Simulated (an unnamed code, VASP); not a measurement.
One calculation of N, two programs

```
CELL_PARAMETERS angstrom
9.00000 0.00000 0.00000
0.00000 9.20000 0.00000
0.00000 0.00000 10.50000
ATOMIC_POSITIONS crystal
N 0.50000 0.50000 0.55248
N 0.50000 0.50000 0.44752
```

Alike in both runs: task relaxation of the atoms; functional PBE; dispersion D3(BJ); k mesh 1 × 1 × 1; occupations gaussian, width 0.01 eV; no spin polarisation.

```csv
,VASP,unnamed code
version,VASP 6.6.1,unnamed code
potentials or method,"VASP PAW PBE potentials, release 64 (N)","scalar-relativistic, plane waves, PAW"
plane-wave cutoff (eV),520,420
valence electrons in the cell,10,10
```

The unnamed code gave:

| Property | Result |
| --- | --- |
| gap on the k mesh at the Fermi level, each at its own relaxed structure (eV) | 8.24 |

**Question.** Which values does VASP return?

**Answer.** gap on the k mesh at the Fermi level, each at its own relaxed structure (eV): 8.07.

Noted on VASP's run: the standard files for N, O and F lose accuracy on very short bonds.

Run times:

|  | VASP | unnamed code |
| --- | --- | --- |
| wall time | not given | 1.8 s |
| run on | 1 core | 2 threads |
| processor | Intel Xeon 6975P-C (Granite Rapids) | Arm Neoverse V2 |
| launch command | `mpirun -np 1 vasp_gam > vasp.out` | `dft run input.yaml --threads 2 --pin off --max-ram 5120MiB --backend cpu --events-out ev --progress --plain --runs-dir out` |

Each run was timed once on a shared host, so it is rough. The unnamed code's time covers its whole relaxation, of 2 steps. The unnamed code was a development build.
